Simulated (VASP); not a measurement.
# Cr (Im-3m) in VASP: notebook, part 2 of 2

VASP 6.6.1. Earlier steps stand in the parts before.

## 4. Single point, PBE, collinear spin, ferromagnetic start (W replaced by Cr, lengths x 0.915, strained)

Input file INCAR:

```
SYSTEM = Cr
PREC     = Accurate       ! precision mode
ENCUT    = 500            ! plane-wave cutoff, eV
EDIFF    = 1E-6           ! SCF threshold, eV
ISMEAR   = 0              ! smearing method
SIGMA    = 0.1            ! smearing width, eV
LREAL    = .False.        ! projectors in reciprocal space
LASPH    = .True.         ! aspherical terms in the spheres
NELM     = 200            ! most SCF steps
ALGO     = Normal         ! electronic algorithm
ISIF     = 2              ! what is computed and relaxed
LWAVE    = .False.        ! write WAVECAR
LCHARG   = .False.        ! write CHGCAR
ISPIN    = 2              ! spin polarisation
MAGMOM   = 3              ! initial moments
LORBIT   = 11             ! projections on sites
LMAXMIX  = 4              ! l up to which the mixer works
GGA      = PE             ! functional
NBANDS   = 16             ! bands
GGA_COMPAT= .False.
```

Input file KPOINTS:

```
regular mesh
0
Gamma
  8 8 8
  0 0 0
```

Input file POSCAR:

```
Cr
1.0
   -1.5104772795      1.5104772795      1.5104772795
    1.5104772795     -1.5104772795      1.5104772795
    1.5104772795      1.5104772795     -1.5104772795
Cr
1
Direct
    0.0000000000      0.0000000000      0.0000000000
```

Potentials or basis: VASP PAW PBE potentials, release 64 (Cr_pv).

Launch:

```sh
> cat potpaw_PBE.64/Cr_pv/POTCAR > POTCAR
> mpirun -np 1 vasp_std > vasp.out
```

OUTCAR:

```text
SYSTEM = Cr
   PREC = Accurate
   ENCUT = 500
   EDIFF = 1E-6
   ISMEAR = 0
   LREAL = .False.
   LASPH = .True.
   NELM = 200
   ISIF = 2
   ISPIN = 2
   LORBIT = 11
   GGA = PE

 ion  position               nearest neighbor table
   1  0.000  0.000  0.000-

  LATTYP: Found a body centered cubic cell.
 ALAT       =     3.0209545590

  Lattice vectors:

 A1 = (  -1.5104772795,   1.5104772795,   1.5104772795)
 A2 = (   1.5104772795,  -1.5104772795,   1.5104772795)
 A3 = (   1.5104772795,   1.5104772795,  -1.5104772795)

Analysis of symmetry for initial positions (statically):
=====================================================================
 Subroutine PRICEL returns:
 Original cell was already a primitive cell.

 Routine SETGRP: Setting up the symmetry group for a
 body centered cubic supercell.

 Subroutine GETGRP returns: Found 48 space group operations
 (whereof 48 operations were pure point group operations)
 out of a pool of 48 trial point group operations.

The static configuration has the point symmetry O_h .

Analysis of symmetry for dynamics (positions and initial velocities):
=====================================================================
 Subroutine PRICEL returns:
 Original cell was already a primitive cell.

 Routine SETGRP: Setting up the symmetry group for a
 body centered cubic supercell.

 Subroutine GETGRP returns: Found 48 space group operations
 (whereof 48 operations were pure point group operations)
 out of a pool of 48 trial point group operations.

The dynamic configuration has the point symmetry O_h .

Analysis of structural, dynamic, and magnetic symmetry:
=====================================================================
 Subroutine PRICEL returns:
 Original cell was already a primitive cell.

 Routine SETGRP: Setting up the symmetry group for a
 body centered cubic supercell.

 Subroutine GETGRP returns: Found 48 space group operations
 (whereof 48 operations were pure point group operations)
 out of a pool of 48 trial point group operations.

[... 128 lines left out ...]
   LRPA    =     F    only Hartree local field effects (RPA)
 spin polarized calculation
 Gauss-broadening in eV      SIGMA  =   0.10
  energy-cutoff  :      500.00
  volume of cell :       13.78
 maximum number of plane-waves:       370
   NGX =  9   NGY =  9   NGZ =  9

 number of electron      11.9999987 magnetization       0.0005042

 number of electron      11.9999987 magnetization      -0.0004962

 Free energy of the ion-electron system (eV)
  ---------------------------------------------------
  ext. energy  EPLUGINS =         0.00000000
  ---------------------------------------------------
  free energy    TOTEN  =        -9.26001945 eV

  energy without entropy =       -9.25947864  energy(sigma->0) =       -9.25974905

 E-fermi :   8.5051     XC(G=0): -12.6815

 val. band max:        8.3435261463   @ k =  -0.3750   0.5000   0.2500
 cond. band min:       8.6587604274   @ k =  -0.2500   0.2500   0.1250
 fundamental gap:      0.3152342811
 Fermi energy:         8.5051293786

 spin component 1

 k-point     1 :       0.0000    0.0000    0.0000
  band No.  band energies     occupation
      1     -34.3160      1.00000
      2     -34.3160      1.00000
      3     -34.3160      1.00000
      4       1.4607      1.00000
      5       7.9022      1.00000
      6       7.9022      1.00000
[... 435 lines left out ...]
      5       6.5391      1.00000
      6       8.3130      0.99671
[... 8 lines left out ...]
     15      36.6231      0.00000
     16      37.5338      0.00000

 [... further k-points ...]

 spin component 2

 k-point     1 :       0.0000    0.0000    0.0000
  band No.  band energies     occupation
      1     -34.3169      1.00000
      2     -34.3169      1.00000
      3     -34.3169      1.00000
      4       1.4606      1.00000
      5       7.9016      1.00000
      6       7.9016      1.00000
[... 435 lines left out ...]
      5       6.5390      1.00000
      6       8.3123      0.99681
[... 8 lines left out ...]
     15      36.6235      0.00000
     16      37.5334      0.00000

 [... further k-points ...]
[... 5 lines left out ...]
  --------------------------------------------------------------------------------------
  -------------------------------------------------------------------------------------
  Total       -2.7079335     -2.7079335     -2.7079335     -0.0000000     -0.0000000     -0.0000000
  in kB     -314.7356858   -314.7356858   -314.7356858     -0.0000000     -0.0000000     -0.0000000
  external PRESSURE =    -314.7356858 kB  Pullay stress =       0.0000000 kB

 VOLUME and BASIS-vectors are now :
 -----------------------------------------------------------------------------
  energy-cutoff  :      500.00
  volume of cell :       13.78
      direct lattice vectors                 reciprocal lattice vectors
    -1.510477280  1.510477280  1.510477280     0.000000000  0.331021199  0.331021199
     1.510477280 -1.510477280  1.510477280     0.331021199  0.000000000  0.331021199
     1.510477280  1.510477280 -1.510477280     0.331021199  0.331021199  0.000000000

 POSITION                                       TOTAL-FORCE (eV/Angst)
 -----------------------------------------------------------------------------------
      0.00000      0.00000      0.00000        -0.000000      0.000000      0.000000
 -----------------------------------------------------------------------------------
    total drift:                                0.000000     -0.000000      0.000000

  FREE ENERGIE OF THE ION-ELECTRON SYSTEM (eV)
  ---------------------------------------------------
  free  energy   TOTEN  =        -9.2600194526 eV

  energy  without entropy=       -9.2594786396  energy(sigma->0) =       -9.25974905

 total charge

# of ion       s       p       d       tot
------------------------------------------
    1        0.381   6.308   4.036  10.725

 magnetization (x)

# of ion       s       p       d       tot
------------------------------------------
    1        0.000   0.000  -0.000  -0.000
```

Run time: 5.9 s. Hardware: 1 thread of Intel Xeon 6975P-C (Granite Rapids), shared host; peak memory 0.13 GiB.

Results:

* Free energy: -9.2600 eV
* Pressure: -31.5 GPa
* Band gap on the k mesh: zero (filled and empty bands overlap)
* Net moment: 0.00 μB per cell
* Valence electrons inside the program's atomic spheres: Cr 10.72

Caveat: the k points lie up to 0.37 Å⁻¹ apart; the cell differs from its parent crystal (W replaced by Cr, lengths x 0.915, strained); the starting moments collapsed, and a magnetic state may lie lower.

## 5. Single point, PBE (W replaced by Cr, lengths x 0.915, strained)

Input file INCAR:

```
SYSTEM = Cr
PREC = Accurate
ENCUT = 520
EDIFF = 1E-6
ISMEAR = 0
SIGMA = 0.1
LREAL = .False.
LASPH = .True.
NELM = 60
ALGO = Normal
ISIF = 2
LWAVE = .False.
LCHARG = .False.
GGA = PE
NBANDS = 12
```

Input file KPOINTS:

```
regular mesh
0
Gamma
  20 20 20
  0 0 0
```

Input file POSCAR:

```
Cr
1.0
   -1.5328195428      1.5328195428      1.5328195428
    1.5328195428     -1.5328195428      1.5328195428
    1.5328195428      1.5328195428     -1.5328195428
Cr
1
Direct
    0.0000000000      0.0000000000      0.0000000000
```

Launch:

```sh
> cat potpaw_PBE.64/Cr_pv/POTCAR > POTCAR
> mpirun -np 1 vasp_std > vasp.out
```

Wall time 28 s (1 thread of Intel Xeon Platinum 8488C (Sapphire Rapids), shared host); peak memory 0.15 GiB.

The run converged. Its results:

| Item | Value |
| --- | --- |
| Free energy | -9.1301 eV |
| Pressure | -35.5 GPa |
| Band gap on the k mesh | zero (band 6 reaches 9.88 eV, above the bottom of band 7 at 7.43 eV) |

Levels at points of the mesh, in eV from the Fermi level:
```csv
k point,band 2,band 3,band 4,band 5,band 6,band 7,band 8,band 9,band 10,band 11
"(0.00, 0.00, 0.00)",-42.97,-42.97,-6.99,-0.68,-0.68,-0.68,0.86,0.86,7.02,20.57
"(0.50, 0.00, 0.00)",-43.11,-42.97,-3.44,-1.80,0.75,0.83,1.09,2.05,6.99,7.60
"(0.50, 0.50, 0.50)",-43.28,-43.28,-3.12,-3.12,1.78,1.78,1.78,7.02,8.84,8.84
```

Caveat: the cell differs from its parent crystal (W replaced by Cr, lengths x 0.915, strained); the run has no spin polarisation. Spin polarisation is off, so any magnetic state and its effect on volume and gap are missing.
